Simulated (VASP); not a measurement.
KZnF3: single point with PBEsol

KZnF3:

```
K Zn F
1.0
     4.04617    0.00000    0.00000
     0.00000    4.04617    0.00000
     0.00000    0.00000    4.04617
K Zn F
1 1 3
Cartesian
  0.0000 0.0000 0.0000
  2.0231 2.0231 2.0231
  2.0231 2.0231 0.0000
  0.0000 2.0231 2.0231
  2.0231 0.0000 2.0231
```

| Quantity | Value |
| --- | --- |
| Program | VASP 6.6.1 |
| Task | single point |
| Functional | PBEsol |
| Potentials or basis | VASP PAW PBE potentials, release 64 (K_sv, Zn, F) |
| Cutoff | 600 eV |
| k mesh | 4 × 4 × 4 |
| Occupations | gaussian, width 0.01 eV |
| Spin | no spin polarisation |
| Dipole correction | no |
| Further INCAR settings | ALGO = Normal; EDIFF = 1e-06; NBANDS = 29 |

```yaml
Pressure: 0.8 GPa
Band_gap_on_the_k_mesh: 3.65 eV (least direct gap 5.52 eV)
```

Levels at points of the mesh, in eV from the valence-band top:
```
           k point  band 17  band 18  band 19  band 20  band 21  band 22  band 23  band 24  band 25  band 26
(0.00, 0.00, 0.00)    -2.09    -2.09    -1.87    -1.87    -1.87     3.65     8.58     8.58     9.25    10.96
(0.50, 0.00, 0.00)    -2.05    -2.05    -1.71    -1.71    -1.60     6.46     8.16     9.55    11.00    11.00
(0.50, 0.50, 0.00)    -2.07    -1.80    -1.80    -1.52     0.00     7.94     9.98     9.98    10.03    11.38
(0.50, 0.50, 0.50)    -1.50    -1.50    -1.50     0.00     0.00     8.28     8.28     8.28    10.14    12.09
```

It took 21 s on 1 thread of AMD EPYC 7R43 64-Core Processor (Zen 3), with other jobs on the host, peak memory 0.15 GiB.

Caveat: the PAW data sets were made with another functional, which shifts forces and pressure a little. A k mesh can miss the band edges.
